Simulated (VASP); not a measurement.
# Au (Fm-3m) in VASP: further runs

Au is run at these levels: r2SCAN; tasks: single point.

Everything below comes from runs of VASP 6.6.1. Logs are shortened: lines on timing, memory, paths and dates and some standing lists are left out, and cuts for length are marked.

## 1. The cell of the first run

Symmetry: Fm-3m, No. 225, cubic system. The conventional cell has a = 3.843 Å, b = 3.843 Å, c = 3.843 Å, α = 90.00°, β = 90.00°, γ = 90.00°. Au (site symmetry m-3m) has 12 Au at 2.72 Å within 3.6 Å.

## 2. Single point, r2SCAN

Contents of POSCAR:

```
Au
1.0
    0.0000000000      1.9217410252      1.9217410252
    1.9217410252      0.0000000000      1.9217410252
    1.9217410252      1.9217410252      0.0000000000
Au
1
Direct
    0.0000000000      0.0000000000      0.0000000000
```

Contents of INCAR.step1:

```
  PREC = Accurate
  ENCUT = 550
  ISMEAR = -1
  SIGMA = 0.1
  LREAL = F
  LASPH = T
  NELM = 120
  NBANDS = 12
  GGA = PE
  ALGO = Normal
  EDIFF = 1E-5
  LWAVE = T
  LCHARG = F
  GGA_COMPAT = F
```

Contents of INCAR.step2:

```
  PREC = Accurate
  ENCUT = 550
  EDIFF = 1E-6
  ISMEAR = -1
  SIGMA = 0.1
  LREAL = F
  LASPH = T
  NELM = 120
  ALGO = Normal
  ISIF = 2
  LWAVE = F
  LCHARG = F
  METAGGA = R2SCAN
  LMIXTAU = T
  NBANDS = 12
  ISTART = 1
  GGA_COMPAT = F
```

Contents of KPOINTS:

```
Automatic mesh
0
Gamma
  9 9 9
```

Potentials or basis: VASP PAW PBE potentials, release 64 (Au).

Command:

```sh
cat potpaw_PBE.64/Au/POTCAR > POTCAR
cp INCAR.step1 INCAR
mpirun -np 1 vasp_std > vasp.out
cp INCAR.step2 INCAR
mpirun -np 1 vasp_std > vasp.out
```

OUTCAR:

```text
PREC = Accurate
   ENCUT = 550
   EDIFF = 1E-6
   ISMEAR = -1
   LREAL = F
   LASPH = T
   NELM = 120
   ISIF = 2
   METAGGA = R2SCAN
   ISTART = 1

 ion  position               nearest neighbor table
   1  0.000  0.000  0.000-

  LATTYP: Found a face centered cubic cell.
 ALAT       =     3.8434820504

  Lattice vectors:

 A1 = (   0.0000000000,   1.9217410252,   1.9217410252)
 A2 = (   1.9217410252,   0.0000000000,   1.9217410252)
 A3 = (   1.9217410252,   1.9217410252,   0.0000000000)

Analysis of symmetry for initial positions (statically):
=====================================================================
 Subroutine PRICEL returns:
 Original cell was already a primitive cell.

 Routine SETGRP: Setting up the symmetry group for a
 face centered cubic supercell.

 Subroutine GETGRP returns: Found 48 space group operations
 (whereof 48 operations were pure point group operations)
 out of a pool of 48 trial point group operations.

The static configuration has the point symmetry O_h .

Analysis of symmetry for dynamics (positions and initial velocities):
=====================================================================
 Subroutine PRICEL returns:
 Original cell was already a primitive cell.

 Routine SETGRP: Setting up the symmetry group for a
 face centered cubic supercell.

 Subroutine GETGRP returns: Found 48 space group operations
 (whereof 48 operations were pure point group operations)
 out of a pool of 48 trial point group operations.

The dynamic configuration has the point symmetry O_h .

 Subroutine INISYM returns: Found 48 space group operations
 (whereof 48 operations are pure point group operations),
 and found     1 'primitive' translations

----------------------------------------------------------------------------------------

                                     Primitive cell

  volume of cell :      14.1943

  direct lattice vectors                    reciprocal lattice vectors
     0.000000000  1.921741025  1.921741025    -0.260180739  0.260180739  0.260180739
     1.921741025  0.000000000  1.921741025     0.260180739 -0.260180739  0.260180739
     1.921741025  1.921741025  0.000000000     0.260180739  0.260180739 -0.260180739

  length of vectors
     2.717752221  2.717752221  2.717752221     0.450646259  0.450646259  0.450646259

  position of ions in fractional coordinates (direct lattice)
     0.000000000  0.000000000  0.000000000

  ion indices of the primitive-cell ions
   primitive index   ion index
                 1           1

----------------------------------------------------------------------------------------

 KPOINTS: Automatic mesh

Automatic generation of k-mesh.
 Grid dimensions read from file:
 generate k-points for:    9    9    9

 Generating k-lattice:

  Cartesian coordinates                     Fractional coordinates (reciprocal lattice)
    -0.028908971  0.028908971  0.028908971     0.111111111  0.000000000  0.000000000
     0.028908971 -0.028908971  0.028908971     0.000000000  0.111111111  0.000000000
     0.028908971  0.028908971 -0.028908971     0.000000000  0.000000000  0.111111111

  Length of vectors
     0.050071807  0.050071807  0.050071807

  Shift w.r.t. Gamma in fractional coordinates (k-lattice)
     0.000000000  0.000000000  0.000000000

 Subroutine IBZKPT returns following result:
 ===========================================

 Found     35 irreducible k-points:

 Following reciprocal coordinates:
            Coordinates               Weight
  0.000000  0.000000  0.000000      1.000000
  0.111111  0.000000  0.000000      8.000000
  0.222222  0.000000  0.000000      8.000000
  0.333333  0.000000  0.000000      8.000000
  0.444444  0.000000  0.000000      8.000000
  0.111111  0.111111  0.000000      6.000000
[... 16 lines left out ...]
 -0.333333  0.333333  0.000000     12.000000
  0.444444  0.444444  0.000000      6.000000
 [... further k-points ...]
   k-points           NKPTS =     35   k-points in BZ     NKDIM =     35   number of bands    NBANDS=     12
   number of dos      NEDOS =    301   number of ions     NIONS =      1
   total plane-waves  NPLWV =  13824
   dimension x,y,z NGX =    24 NGY =   24 NGZ =   24
   dimension x,y,z NGXF=    48 NGYF=   48 NGZF=   48
   ions per type =               1
   NGX,Y,Z   is equivalent  to a cutoff of  14.68, 14.68, 14.68 a.u.
   NGXF,Y,Z  is equivalent  to a cutoff of  29.36, 29.36, 29.36 a.u.
 SYSTEM =  unknown system
   PREC   = accura    normal or accurate (medium, high low for compatibility)
   ISTART =      1    job   : 0-new  1-cont  2-samecut
   ICHARG =      0    charge: 1-file 2-atom 10-const
   ISPIN  =      1    spin polarized calculation?
   LNONCOLLINEAR =      F non collinear calculations
   LSORBIT =      F    spin-orbit coupling
   LASPH  =      T    aspherical Exc in radial PAW
   ENCUT  =  550.0 eV  40.42 Ry    6.36 a.u.   5.20  5.20  5.20*2*pi/ulx,y,z
   NELM   =    120;   NELMIN=  2; NELMDL=  0     # of ELM steps
   EDIFF  = 0.1E-05   stopping-criterion for ELM
   LREAL  =      F    real-space projection
   EDIFFG = 0.1E-04   stopping-criterion for IOM
   NSW    =      0    number of steps for IOM
   IBRION =     -1    ionic relax: 0-MD 1-quasi-New 2-CG
   NFREE  =      0    steps in history (QN), initial steepest desc. (CG)
   ISIF   =      2    stress and relaxation
   ISYM   =      2    0-nonsym 1-usesym 2-fastsym
   POTIM  = 0.5000    time-step for ionic-motion
   TEBEG  =    0.0;   TEEND  =   0.0 temperature during run
   PSTRESS=    0.0 pullay stress
   NELECT =      11.0000    total number of electrons
   NUPDOWN=      -1.0000    fix difference up-down
   EMIN   =  10.00;   EMAX   =-10.00  energy-range for DOS
   EFERMI =   0.00;   METHOD = LEGACY
   ISMEAR =    -1;   SIGMA  =   0.10  broadening in eV -4-tet -1-fermi 0-gaus
   EFERMI_NEDOS =   21; number of points for ismear=-14 and -15
   IALGO  =     38    algorithm
   IMIX   =      4    mixing-type and parameters
     AMIX     =   0.40;   BMIX     =  1.00
     AMIX_MAG =   1.60;   BMIX_MAG =  1.00
  volume/ion in A,a.u.               =      14.19        95.79
  Fermi-wavevector in a.u.,A,eV,Ry     =   1.503722  2.841622 30.765217  2.261180
  Thomas-Fermi vector in A             =   2.614795
   LORBIT       =      0    0 simple, 1 ext, 2 COOP (PROOUT), +10 PAW based schemes
   METAGGA = R2SCAN    functional components
   LHFCALC =     F    Hartree Fock is set to
   AEXX    =    0.0000 exact exchange contribution
   IVDW    =     0    specifies the selected vdW correction
   LEPSILON=     F    determine dielectric tensor
   LRPA    =     F    only Hartree local field effects (RPA)
 non-spin polarized calculation
  energy-cutoff  :      550.00
  volume of cell :       14.19
 maximum number of plane-waves:       432
 NGX is ok and might be reduce to    24

 number of electron      11.0000001 magnetization

 Free energy of the ion-electron system (eV)
  ---------------------------------------------------
  ext. energy  EPLUGINS =         0.00000000
  ---------------------------------------------------
  free energy    TOTEN  =       -50.11320563 eV

  energy without entropy =      -50.10888186  energy(sigma->0) =      -50.11104374

 E-fermi :  12.5163     XC(G=0): -14.9608

 val. band max:       12.3767163486   @ k =   0.4444   0.4444   0.0000
 cond. band min:      13.1079851242   @ k =  -0.4444   0.1111   0.0000
 fundamental gap:      0.7312687757
 Fermi energy:        12.5163158347

 k-point     1 :       0.0000    0.0000    0.0000
  band No.  band energies     occupation
      1       0.4081      2.00000
      2       6.5918      2.00000
      3       6.5918      2.00000
      4       6.5918      2.00000
      5       8.7102      2.00000
      6       8.7102      2.00000
      7      27.5664      0.00000
      8      32.8218      0.00000
      9      32.8218      0.00000
     10      32.8218      0.00000
     11      38.8218      0.00000
     12      45.7380      0.00000

 k-point     2 :       0.1111    0.0000    0.0000
  band No.  band energies     occupation
      1       0.9287      2.00000
      2       6.4048      2.00000
      3       6.7772      2.00000
      4       6.7772      2.00000
      5       8.6278      2.00000
      6       8.6278      2.00000
      7      28.2835      0.00000
      8      30.5633      0.00000
      9      33.5804      0.00000
     10      33.5804      0.00000
     11      40.1632      0.00000
     12      42.8318      0.00000

 k-point     3 :       0.2222    0.0000    0.0000
  band No.  band energies     occupation
      1       2.2102      2.00000
      2       6.2741      2.00000
      3       6.9852      2.00000
      4       6.9852      2.00000
      5       8.7728      2.00000
      6       8.7728      2.00000
      7      26.7352      0.00000
      8      29.3387      0.00000
      9      35.4495      0.00000
     10      35.4495      0.00000
     11      37.1304      0.00000
     12      39.1843      0.00000
[... 286 lines left out ...]
 k-point    23 :      -0.3333    0.3333    0.0000
  band No.  band energies     occupation
      1       4.5497      2.00000
      2       5.6567      2.00000
      3       6.8276      2.00000
      4       8.5003      2.00000
      5       9.7828      2.00000
      6      15.7544      0.00000
      7      20.4352      0.00000
      8      21.4934      0.00000
      9      29.3174      0.00000
     10      31.8177      0.00000
     11      40.4435      0.00000
     12      41.2272      0.00000

 k-point    24 :       0.4444    0.4444    0.0000
  band No.  band energies     occupation
      1       3.4204      2.00000
      2       3.7941      2.00000
      3      10.2999      2.00000
      4      10.6947      2.00000
      5      10.6947      2.00000
      6      12.3767      1.60310
      7      21.6956      0.00000
      8      24.1789      0.00000
      9      24.1789      0.00000
     10      32.8150      0.00000
     11      35.8891      0.00000
     12      43.0250      0.00000

 [... further k-points ...]
[... 5 lines left out ...]
  --------------------------------------------------------------------------------------
  -------------------------------------------------------------------------------------
  Total        5.4307280      5.4307280      5.4307280      0.0000000      0.0000000      0.0000000
  in kB      612.9909397    612.9909397    612.9909397      0.0000000      0.0000000      0.0000000
  external PRESSURE =     612.9909397 kB  Pullay stress =       0.0000000 kB

 VOLUME and BASIS-vectors are now :
 -----------------------------------------------------------------------------
  energy-cutoff  :      550.00
  volume of cell :       14.19
      direct lattice vectors                 reciprocal lattice vectors
     0.000000000  1.921741025  1.921741025    -0.260180739  0.260180739  0.260180739
     1.921741025  0.000000000  1.921741025     0.260180739 -0.260180739  0.260180739
     1.921741025  1.921741025  0.000000000     0.260180739  0.260180739 -0.260180739

 POSITION                                       TOTAL-FORCE (eV/Angst)
 -----------------------------------------------------------------------------------
      0.00000      0.00000      0.00000        -0.000000     -0.000000      0.000000
 -----------------------------------------------------------------------------------
    total drift:                               -0.000000      0.000000      0.000000

  FREE ENERGIE OF THE ION-ELECTRON SYSTEM (eV)
  ---------------------------------------------------
  free  energy   TOTEN  =       -50.1132056274 eV

  energy  without entropy=      -50.1088818598  energy(sigma->0) =      -50.11104374
```

Wall time 17 s (1 thread of Intel Xeon 8481C, shared host); peak memory 0.15 GiB.

What came out:

```yaml
Free_energy: -50.1132 eV
Pressure: 61.3 GPa
Band_gap_on_the_k_mesh: zero (an odd number of electrons rules out a gap without spin polarisation)
```

Caveat: the cell stands under pressure; the PAW data sets were made with another functional, which shifts forces and pressure a little; spin-orbit coupling is left out, which moves the levels of the heavy elements.

## 3. Single point, r2SCAN

This run uses another cell than the first one, of 17.52 Å³/atom.

Contents of POSCAR:

```
Au
1.0
    0.0000000000      2.0613783739      2.0613783739
    2.0613783739      0.0000000000      2.0613783739
    2.0613783739      2.0613783739      0.0000000000
Au
1
Direct
    0.0000000000      0.0000000000      0.0000000000
```

Contents of INCAR.step1:

```
PREC = Accurate
ENCUT = 550
ISMEAR = -1
SIGMA = 0.1
LREAL = F
LASPH = T
NELM = 120
NBANDS = 12
GGA = PE
ALGO = Normal
EDIFF = 1E-5
LWAVE = T
LCHARG = F
GGA_COMPAT = F
```

Contents of INCAR.step2:

```
PREC = Accurate
ENCUT = 550
EDIFF = 1E-6
ISMEAR = -1
SIGMA = 0.1
LREAL = F
LASPH = T
NELM = 120
ALGO = Normal
ISIF = 2
LWAVE = F
LCHARG = F
METAGGA = R2SCAN
LMIXTAU = T
NBANDS = 12
ISTART = 1
GGA_COMPAT = F
```

KPOINTS is that of step 2.

Potentials or basis: VASP PAW PBE potentials, release 64 (Au).

Command:

```sh
cat potpaw_PBE.64/Au/POTCAR > POTCAR
cp INCAR.step1 INCAR
mpirun -np 1 vasp_std > vasp.out
cp INCAR.step2 INCAR
mpirun -np 1 vasp_std > vasp.out
```

It took 19 s on 1 thread of Intel Xeon 8481C, shared host; peak memory 0.15 GiB.

Results (log left out):

```
Free energy            : -50.6222 eV
Pressure               : 0.3 GPa
Band gap on the k mesh : zero (an odd number of electrons rules out a gap without spin polarisation)
```

Levels at points of the mesh, in eV from the Fermi level:
```
           k point  band 3  band 4  band 5  band 6  band 7  band 8  band 9  band 10
(0.00, 0.00, 0.00)   -4.92   -4.92   -3.46   -3.46   15.22   19.15   19.15    19.15
```

Caveat: the PAW data sets were made with another functional, which shifts forces and pressure a little; spin-orbit coupling is left out, which moves the levels of the heavy elements.

The gap in the log of VASP goes by the Fermi energy; the results here count the filled bands.